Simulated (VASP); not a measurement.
# TiAl: single point with LDA

Crystal: TiAl.

```
Ti Al
1.0
     2.88510    0.00000    0.00000
    -1.44255    2.49857    0.00000
     0.00000    0.00000    4.70936
Ti Al
1 1
Cartesian
  0.0000 0.0000 0.0000
  0.0000 1.6657 2.3547
```

- Program: VASP 6.6.1
- Task: single point
- Functional: LDA
- Potentials or basis: VASP PAW LDA potentials, release 64 (Ti_sv, Al)
- Cutoff: 520 eV
- k mesh: 21 × 21 × 12
- Occupations: gaussian, width 0.15 eV
- Spin: no spin polarisation

```yaml
Pressure: -8.0 GPa
Band_gap_on_the_k_mesh: zero (an odd number of electrons rules out a gap without spin polarisation)
```

Stress tensor (GPa, compression positive):
```
-7.54  0.00  0.00
 0.00 -7.54  0.00
 0.00  0.00 -8.91
```

Levels at points of the mesh, in eV from the Fermi level:
```
           k point  band 3  band 4  band 5  band 6  band 7  band 8  band 9  band 10  band 11  band 12
(0.00, 0.00, 0.00)  -32.17  -32.17   -8.80   -2.27   -1.76    1.21    1.21     2.64     2.64     3.76
(0.00, 0.00, 0.50)  -32.17  -32.17   -7.93   -5.17   -0.44    1.23    1.23     2.57     2.57     6.73
```

Wall time 120 s on 1 thread of Intel(R) Xeon(R) 6975P-C (Granite Rapids), on a shared host, peak memory 0.27 GiB.

Caveat: the cell stands under tension.
